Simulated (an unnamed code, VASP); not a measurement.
Two plane-wave programs on InSe2

```xyz
6
Lattice="3.7482 0.0000 0.0000 0.0000 3.7482 0.0000 0.0000 0.0000 10.4664" Properties=species:S:1:pos:R:3 pbc="T T T"
In    0.0000    1.8741    7.3641
In    1.8741    0.0000    3.1024
Se    0.0000    1.8741    3.8284
Se    1.8741    0.0000    6.6381
Se    0.0000    0.0000    0.0000
Se    1.8741    1.8741    0.0000
```

Alike in both runs: task single point; functional PBE; k mesh 12 × 12 × 6; occupations gaussian, width 0.15 eV; no spin polarisation.

|  | VASP | unnamed code |
| --- | --- | --- |
| version | VASP 6.6.1 | unnamed code |
| potentials or method | VASP PAW PBE potentials, release 64 (In_d, Se) | scalar-relativistic, plane waves, PAW |
| plane-wave cutoff (eV) | 500 | 420 |
| valence electrons in the cell | 50 | 90 |

The unnamed code gave:

| Property | Result |
| --- | --- |
| gap on the k mesh at the Fermi level (eV) | none |
| pressure (GPa) | 4.1 |
| traceless stress, the component that is largest in VASP (GPa) | -5.84 |
| rms of the force components (eV/Å) | 0.119 |

Q: Which values does VASP return?

A: gap on the k mesh at the Fermi level (eV): none; pressure (GPa): 4.1; traceless stress, the component that is largest in VASP (GPa): -5.89; rms of the force components (eV/Å): 0.119.

Atom by atom the forces differ by 0.001 eV/Å (rms over components). A gap of «none» marks a metal or a gap that the smearing closes. VASP's potentials hold 50 valence electrons a cell and the unnamed code's 90, so a difference there can come from the potentials and not from the codes.

How long it took:

- unnamed code: 8.3 s of wall time on 4 threads of an Intel Xeon 6975P-C (Granite Rapids), started by `dft run input.yaml --threads 4 --pin off --max-ram 8192MiB --backend cpu --events-out ev --progress --plain --runs-dir out`.

Each run was timed once on a host shared with other jobs, which can slow it. A run may also have computed things that aren't shown. The unnamed code was a development build. These times show the scale of the cost.
